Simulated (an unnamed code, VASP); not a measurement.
## One calculation of AlAs, two programs

File INCAR:

```
SYSTEM = AlAs
PREC     = Accurate       ! precision mode
ENCUT    = 500            ! plane-wave cutoff, eV
EDIFF    = 1E-6           ! SCF threshold, eV
ISMEAR   = 0              ! smearing method
SIGMA    = 0.1            ! smearing width, eV
LREAL    = .FALSE.        ! projectors in reciprocal space
LASPH    = .TRUE.         ! aspherical terms in the spheres
NELM     = 120            ! most SCF steps
ALGO     = Normal         ! electronic algorithm
ISIF     = 2              ! what is computed and relaxed
LWAVE    = .FALSE.        ! write WAVECAR
LCHARG   = .TRUE.         ! write CHGCAR
GGA      = PS             ! functional
LELF     = .TRUE.         ! ELF
LVHAR    = .TRUE.       
NBANDS   = 16             ! bands
GGA_COMPAT= .FALSE.
```

File KPOINTS:

```
Automatic mesh
0
G
  4 4 4
  0 0 0
```

File POSCAR:

```
AlAs
1.0
    4.0045550873      0.0000000000      0.0000000000
    0.0000000000      5.6632961158      0.0000000000
    0.0000000000      0.0000000000      4.0224854797
Al As
2 2
Direct
    0.0000000000      0.0000000000      0.0000000000
    0.5000000000      0.5000000000      0.5000000000
    0.0000000000      0.2500000000      0.5000000000
    0.5000000000      0.7500000000      0.0000000000
```

Input for the unnamed code:

```yaml
crystal:
  lattice:
    - [4.0045550873, 0.0, 0.0]
    - [0.0, 5.6632961158, 0.0]
    - [0.0, 0.0, 4.0224854797]
  atoms:
    - { symbol: Al, position: [0.0, 0.0, 0.0] }
    - { symbol: Al, position: [0.5, 0.5, 0.5] }
    - { symbol: As, position: [0.0, 0.25, 0.5] }
    - { symbol: As, position: [0.5, 0.75, 0.0] }
basis:
  ecutwfc: 420
kpoints:
  mp_grid: { grid: [4, 4, 4] }
hamiltonian:
  xc: pbesol
scf:
  occupations: { method: gaussian, width: 0.1 }
output:
  forces: true
  stress: true
  eigenvalues: true
```

Alike in both runs: task single point; functional PBEsol; k mesh 4 × 4 × 4; occupations gaussian, width 0.1 eV; no spin polarisation.

|  | VASP | unnamed code |
| --- | --- | --- |
| version | VASP 6.6.1 | unnamed code |
| potentials or method | VASP PAW PBE potentials, release 64 (Al, As), cutoff 500 eV | scalar-relativistic, plane waves, PAW |
| valence electrons in the cell | 16 | 36 |

```tsv
	VASP	unnamed code	unnamed code less VASP
gap on the k mesh at the Fermi level (eV)	1.30	1.32	+0.012
least direct gap on the mesh (eV)	1.30	1.32	+0.012
pressure (GPa)	0.5	0.2	-0.27
traceless stress, the component that is largest in VASP (GPa)	0.60	0.60	-0.005
rms of the force components (eV/Å)	0.020	0.020	-0.0005
```

VASP's potentials were made for PBE, not for PBEsol. Atom by atom the forces differ by 0.000 eV/Å (rms over components). VASP's potentials hold 16 valence electrons a cell and the unnamed code's 36, so a difference there can come from the potentials and not from the codes.

Run times:

- unnamed code: 2 s of wall time on 4 threads of an Intel Xeon at 2.7 GHz, started by `dft run input.yaml --threads 4 --pin off --max-ram 8192MiB --backend cpu --events-out ev --progress --plain --runs-dir out`.

Each time is that of a single run on a shared host, so it is rough. A run may also have computed things that aren't shown. The unnamed code was a development build. These times show the scale of the cost.
